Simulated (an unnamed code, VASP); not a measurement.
One calculation of Nb, two programs

```
Nb
1.0
     0.00000    2.07115    2.07115
     2.07115    0.00000    2.07115
     2.07115    2.07115    0.00000
Nb
1
Direct
  0.00000 0.00000 0.00000
```

Alike in both runs: functional LDA; k mesh 13 × 13 × 13; occupations fermi-dirac, width 0.1 eV; no spin polarisation.

The unnamed code relaxed the structure, and its values are those at the end. VASP's run is a single point on that final structure, the one shown.

|  | VASP | unnamed code |
| --- | --- | --- |
| version | VASP 6.6.1 | unnamed code |
| potentials or method | VASP PAW LDA potentials, release 64 (Nb_sv), cutoff 520 eV | plane waves (420 eV) with PAW, scalar-relativistic |
| valence electrons in the cell | 13 | 13 |

|  | VASP | unnamed code | unnamed code less VASP |
| --- | --- | --- | --- |
| pressure (GPa) | -0.1 | 0.0 | +0.13 |

LDA's correlation is that of Perdew and Zunger in VASP and of Perdew and Wang (1992) in the unnamed code.

Run times:

|  | unnamed code | VASP |
| --- | --- | --- |
| wall time | 2.1 s | not given |
| run on | 2 threads | 1 core |
| processor | Arm Neoverse V2 | Intel Xeon 6975P-C |
| launch command | not recorded | `mpirun -np 1 vasp_std > vasp.out` |

Each time is that of a single run on a host shared with other jobs, which can slow it. The unnamed code's time covers its whole relaxation, of 5 steps. The unnamed code was a development build. These times show the scale of the cost.
